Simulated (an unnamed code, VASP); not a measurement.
## V3F: VASP beside the unnamed code

```xyz
4
Lattice="3.6391 0.0000 0.0000 0.0000 3.6391 0.0000 0.0000 0.0000 3.6391" Properties=species:S:1:pos:R:3 pbc="T T T"
V     0.0000    1.8196    1.8196
V     1.8196    0.0000    1.8196
V     1.8196    1.8196    0.0000
F     0.0000    0.0000    0.0000
```

Alike in both runs: task relaxation of cell and atoms; functional PBE; k mesh 6 × 6 × 6; occupations gaussian, width 0.1 eV; no spin polarisation.

|  | VASP | unnamed code |
| --- | --- | --- |
| version | VASP 6.6.1 | unnamed code |
| potentials or method | VASP PAW PBE potentials, release 64 (V_sv, F) | scalar-relativistic, plane waves, PAW |
| plane-wave cutoff (eV) | 600 | 420 |
| valence electrons in the cell | 46 | 46 |

```tsv
	VASP	unnamed code	unnamed code less VASP
gap on the k mesh at the Fermi level, each at its own relaxed structure (eV)	none	none	-
relaxed volume (Å³/atom)	12.87	12.83	-0.046
relaxed length of the cell vector where the two differ most in proportion (Å)	3.720	3.716	-0.0044
```

A gap of «none» marks a metal or a gap that the smearing closes.

Run times:

|  | VASP | unnamed code |
| --- | --- | --- |
| wall time | not given | 9.4 s |
| run on | 1 core | 1 thread |
| processor | Intel Xeon 6975P-C (Granite Rapids) | AMD EPYC 7R43 (Zen 3) |
| launch command | `mpirun -np 1 vasp_std > vasp.out` | `dft run input.yaml --threads 1 --pin off --max-ram 2560MiB --backend cpu --events-out ev --progress --plain --runs-dir out` |

Each time is that of a single run on a host shared with other jobs, which can slow it. The unnamed code's time covers its whole relaxation, of 4 steps. The unnamed code was a development build. These times show the scale of the cost.
